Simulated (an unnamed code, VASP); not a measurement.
**Two plane-wave programs on Al3Rh2**

```xyz
5
Lattice="3.8755 0.0000 0.0000 -1.9378 3.3563 0.0000 0.0000 0.0000 5.7439" Properties=species:S:1:pos:R:3 pbc="T T T"
Al    0.0000    0.0000    1.0341
Al    0.0000    0.0000    4.7097
Al    0.0000    0.0000    2.8719
Rh    0.0000    2.2375    0.0000
Rh    1.9378    1.1188    0.0000
```

Alike in both runs: task relaxation of cell and atoms; functional PBE; k mesh 6 × 6 × 4; occupations gaussian, width 0.1 eV; no spin polarisation.

```csv
,VASP,unnamed code
version,VASP 6.6.1,unnamed code
potentials or method,"VASP PAW PBE potentials, release 64 (Al, Rh_pv), cutoff 600 eV","scalar-relativistic, plane waves, PAW"
valence electrons in the cell,39,43
```

|  | VASP | unnamed code | unnamed code less VASP |
| --- | --- | --- | --- |
| gap on the k mesh at the Fermi level, each at its own relaxed structure (eV) | none | none | - |
| relaxed volume (Å³/atom) | 23.55 | 23.60 | +0.043 |
| relaxed cell length with the largest relative difference (Å) | 4.171 | 4.175 | +0.0032 |

A gap of «none» marks a metal or a gap that the smearing closes. VASP's potentials hold 39 valence electrons a cell and the unnamed code's 43, so a difference there can come from the potentials and not from the codes.

Noted on VASP's run: the volume moved by over 15 %.

Time and hardware:

|  | VASP | unnamed code |
| --- | --- | --- |
| wall time | not given | 61 s |
| run on | 1 core | 1 thread |
| processor | Intel Xeon 6975P-C (Granite Rapids) | AMD EPYC 7R43 (Zen 3) |
| launch command | `mpirun -np 1 vasp_std > vasp.out` | `dft run input.yaml --threads 1 --pin off --max-ram 2560MiB --backend cpu --events-out ev --progress --plain --runs-dir out` |

Each run was timed once on a shared host, so it is rough. The unnamed code's time covers its whole relaxation, of 13 steps. The unnamed code was a development build.
